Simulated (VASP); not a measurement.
# SnH2 (P4/mmm) in VASP: further runs

The runs below take SnH2 through relaxation of cell and atoms, single point, with PBE.

Everything below comes from runs of VASP 6.6.1. Logs are shortened: lines on timing, memory, paths and dates and some standing lists are left out, and cuts for length are marked.

### 1 The cell of the first run

The structure is tetragonal, space group P4/mmm (No. 123). Conventional cell: a = 3.275 Å, b = 3.275 Å, c = 3.338 Å, α = 90.00°, β = 90.00°, γ = 90.00°. Within 3.1 Å of Sn (site symmetry 4/mmm) lie 8 H at 2.34 Å. H (site symmetry mmm) has 4 H at 2.32 Å and 4 Sn at 2.34 Å within 3.1 Å.

The cell was generated, and may not be a known phase.

### 2 Relaxation of cell and atoms, PBE

INCAR

```
PREC = Accurate
ENCUT = 500
EDIFF = 1E-7
ISMEAR = 0
SIGMA = 0.1
LREAL = False
LASPH = True
NELM = 120
ALGO = Normal
ISIF = 3
LWAVE = False
LCHARG = False
GGA = PE
IBRION = 2
NSW = 90
EDIFFG = -0.04
GGA_COMPAT = False
NELMIN = 4
```

KPOINTS

```
regular mesh
0
Gamma
  6 6 6
```

POSCAR

```
SnH2
1.0
    3.2745963896      0.0000000000      0.0000000000
    0.0000000000      3.2745963896      0.0000000000
    0.0000000000      0.0000000000      3.3376275678
Sn H
1 2
Direct
    0.5000000000      0.5000000000      0.5000000000
    0.0000000000      0.5000000000      0.0000000000
    0.5000000000      0.0000000000      0.0000000000
```

Potentials or basis: VASP PAW PBE potentials, release 64 (Sn_d, H).

Run with:

```sh
$ cat potpaw_PBE.64/Sn_d/POTCAR potpaw_PBE.64/H/POTCAR > POTCAR
$ mpirun -np 1 vasp_std > vasp.out
```

OUTCAR:

```text
PREC = Accurate
   ENCUT = 500
   EDIFF = 1E-7
   ISMEAR = 0
   LREAL = False
   LASPH = True
   NELM = 120
   ISIF = 3
   GGA = PE
   IBRION = 2
   NSW = 90
   EDIFFG = -0.04
   NELMIN = 4

 ion  position               nearest neighbor table
   1  0.500  0.500  0.500-
   2  0.000  0.500  0.000-
   3  0.500  0.000  0.000-

  LATTYP: Found a simple tetragonal cell.
 ALAT       =     3.2745963896
 C/A-ratio  =     1.0192485335

  Lattice vectors:

 A1 = (   3.2745963896,   0.0000000000,   0.0000000000)
 A2 = (   0.0000000000,   3.2745963896,   0.0000000000)
 A3 = (   0.0000000000,   0.0000000000,   3.3376275678)

Analysis of symmetry for initial positions (statically):
=====================================================================
 Subroutine PRICEL returns:
 Original cell was already a primitive cell.

 Routine SETGRP: Setting up the symmetry group for a
 simple tetragonal supercell.

 Subroutine GETGRP returns: Found 16 space group operations
 (whereof 16 operations were pure point group operations)
 out of a pool of 16 trial point group operations.

The static configuration has the point symmetry D_4h.

Analysis of symmetry for dynamics (positions and initial velocities):
=====================================================================
 Subroutine PRICEL returns:
 Original cell was already a primitive cell.

 Routine SETGRP: Setting up the symmetry group for a
 simple tetragonal supercell.

 Subroutine GETGRP returns: Found 16 space group operations
 (whereof 16 operations were pure point group operations)
 out of a pool of 16 trial point group operations.

The dynamic configuration has the point symmetry D_4h.

 Subroutine INISYM returns: Found 16 space group operations
 (whereof 16 operations are pure point group operations),
 and found     1 'primitive' translations

----------------------------------------------------------------------------------------

                                     Primitive cell

  volume of cell :      35.7893

[... 520 lines left out ...]

 VOLUME and BASIS-vectors are now :
 -----------------------------------------------------------------------------
  energy-cutoff  :      500.00
  volume of cell :       35.79
      direct lattice vectors                 reciprocal lattice vectors
     3.274596390  0.000000000  0.000000000     0.305381147  0.000000000  0.000000000
     0.000000000  3.274596390  0.000000000     0.000000000  0.305381147  0.000000000
     0.000000000  0.000000000  3.337627568     0.000000000  0.000000000  0.299614016

 POSITION                                       TOTAL-FORCE (eV/Angst)
 -----------------------------------------------------------------------------------
      1.63730      1.63730      1.66881         0.000000      0.000000      0.000000
      0.00000      1.63730      0.00000         0.000000      0.000000      0.000000
      1.63730      0.00000      0.00000         0.000000      0.000000      0.000000
 -----------------------------------------------------------------------------------
    total drift:                                0.000000      0.000000     -0.000000

  FREE ENERGIE OF THE ION-ELECTRON SYSTEM (eV)
  ---------------------------------------------------
  free  energy   TOTEN  =        -8.6750806480 eV

  energy  without entropy=       -8.6704719618  energy(sigma->0) =       -8.67277630

--------------------------------------- Ionic step        2  -------------------------------------------

 number of electron      15.9999993 magnetization

 Free energy of the ion-electron system (eV)
  ---------------------------------------------------
  ext. energy  EPLUGINS =         0.00000000
  ---------------------------------------------------
  free energy    TOTEN  =        -8.67558303 eV

  energy without entropy =       -8.67077234  energy(sigma->0) =       -8.67317769

 E-fermi :   5.9975     XC(G=0):  -9.9796

 val. band max:        5.9767278674   @ k =   0.5000   0.1667   0.3333
 cond. band min:       6.0116033990   @ k =   0.0000   0.0000   0.0000
 fundamental gap:      0.0348755316
 Fermi energy:         5.9975028012

 k-point     1 :       0.0000    0.0000    0.0000
  band No.  band energies     occupation
      1     -15.7141      2.00000
      2     -15.6878      2.00000
      3     -15.4970      2.00000
      4     -15.4835      2.00000
      5     -15.4835      2.00000
      6      -5.5048      2.00000
      7       6.0116      0.84194
      8       7.8005      0.00000
      9       8.8691      0.00000
     10       9.5167      0.00000
     11       9.5167      0.00000
     12      13.5774      0.00000
[... 333 lines left out ...]
      1     -15.6233      2.00000
      2     -15.6051      2.00000
      3     -15.5465      2.00000
      4     -15.5143      2.00000
      5     -15.4594      2.00000
      6      -1.4824      2.00000
      7       1.0991      2.00000
      8       3.1204      2.00000
      9       5.7055      1.99996
     10      11.9135      0.00000
     11      12.9314      0.00000
     12      16.0842      0.00000

 [... further k-points ...]

------------------------ aborting loop because EDIFF is reached ----------------------------------------

  FORCE on cell =-STRESS in cart. coord.  units (eV):
  Direction    XX          YY          ZZ          XY          YZ          ZX
  --------------------------------------------------------------------------------------
  -------------------------------------------------------------------------------------
  Total        0.0632720      0.0632720      0.0205939      0.0000000      0.0000000      0.0000000
  in kB        2.8164223      2.8164223      0.9166925      0.0000000      0.0000000      0.0000000
  external PRESSURE =       2.1831790 kB  Pullay stress =       0.0000000 kB

 VOLUME and BASIS-vectors are now :
 -----------------------------------------------------------------------------
  energy-cutoff  :      500.00
  volume of cell :       35.99
      direct lattice vectors                 reciprocal lattice vectors
     3.280217965  0.000000000 -0.000000000     0.304857790  0.000000000  0.000000000
     0.000000000  3.280217965 -0.000000000     0.000000000  0.304857790  0.000000000
    -0.000000000 -0.000000000  3.345177428     0.000000000  0.000000000  0.298937806

 POSITION                                       TOTAL-FORCE (eV/Angst)
 -----------------------------------------------------------------------------------
      1.64011      1.64011      1.67259         0.000000      0.000000      0.000000
      0.00000      1.64011     -0.00000        -0.000000     -0.000000      0.000000
      1.64011      0.00000     -0.00000        -0.000000     -0.000000      0.000000
 -----------------------------------------------------------------------------------
    total drift:                                0.000000      0.000000     -0.000000

  FREE ENERGIE OF THE ION-ELECTRON SYSTEM (eV)
  ---------------------------------------------------
  free  energy   TOTEN  =        -8.6755830333 eV

  energy  without entropy=       -8.6707723440  energy(sigma->0) =       -8.67317769

 reached required accuracy - stopping structural energy minimisation
```

CONTCAR:

```text
SnH2
   1.00000000000000
     3.2802179649650998    0.0000000000000000   -0.0000000000000000
     0.0000000000000000    3.2802179649650998   -0.0000000000000000
    -0.0000000000000000   -0.0000000000000000    3.3451774277892805
  Sn              H
     1     2
Direct
     0.5000000000000000    0.5000000000000000    0.5000000000000000
     0.0000000000000000    0.5000000000000000    0.0000000000000000
     0.5000000000000000    0.0000000000000000    0.0000000000000000

  0.00000000E+00  0.00000000E+00  0.00000000E+00
  0.00000000E+00  0.00000000E+00  0.00000000E+00
  0.00000000E+00  0.00000000E+00  0.00000000E+00
```

Run time: 13 s. Hardware: 1 thread of Intel Xeon 8481C, shared host; peak memory 0.14 GiB.

What came out:

```yaml
Free_energy: -8.6756 eV
Relaxed_volume: 12.00 Å³/atom
Relaxed_cell: a = 3.280 Å, b = 3.280 Å, c = 3.345 Å, α = 90.00°, β = 90.00°, γ = 90.00°
Space_group_after_relaxing_to_0.1_Å: P4/mmm (No. 123)
Energy_gained_by_relaxing: 0.2 meV/atom
Ionic_steps: 2
Pressure_after_relaxing: 0.2 GPa
Band_gap_on_the_k_mesh: zero (bands 8 and 9 overlap by 5.21 eV)
```

Stress tensor (GPa, compression positive):
```
0.28 0.00 0.00
0.00 0.28 0.00
0.00 0.00 0.09
```

The path:
```tsv
step	energy change (eV)	largest force (eV/Å)	pressure (GPa)	volume (Å³)
1	0.0000	0.0000	0.53	35.79
2	-0.0005	0.0000	0.22	35.99
```

Final structure:
```
CELL_PARAMETERS angstrom
3.28022 0.00000 0.00000
0.00000 3.28022 0.00000
0.00000 0.00000 3.34518
ATOMIC_POSITIONS crystal
Sn 0.50000 0.50000 0.50000
H 0.00000 0.50000 0.00000
H 0.50000 0.00000 0.00000
```

Levels at points of the mesh, in eV from the Fermi level:
| k point | band 4 | band 5 | band 6 | band 7 | band 8 | band 9 | band 10 | band 11 | band 12 |
| --- | --- | --- | --- | --- | --- | --- | --- | --- | --- |
| (0.00, 0.00, 0.00) | -21.48 | -21.48 | -11.50 | 0.01 | 1.80 | 2.87 | 3.52 | 3.52 | 7.58 |
| (0.50, 0.00, 0.00) | -21.53 | -21.48 | -9.00 | -6.52 | 2.74 | 4.38 | 4.93 | 5.47 | 9.03 |
| (0.50, 0.50, 0.00) | -21.53 | -21.42 | -5.55 | -5.30 | -5.30 | 2.05 | 5.98 | 5.98 | 7.27 |
| (0.00, 0.00, 0.50) | -21.53 | -21.49 | -8.01 | -7.91 | 0.48 | 5.81 | 5.81 | 8.32 | 8.84 |
| (0.50, 0.00, 0.50) | -21.52 | -21.43 | -5.60 | -5.50 | -3.33 | -2.47 | 6.07 | 7.74 | 11.36 |
| (0.50, 0.50, 0.50) | -21.42 | -21.41 | -2.86 | -2.43 | -2.43 | -0.98 | -0.75 | -0.75 | 5.10 |

Caveat: spin-orbit coupling is left out, which moves the levels of the heavy elements.

[end of part 1 of 2]

The gap in the log of VASP goes by the Fermi energy; the results here count the filled bands.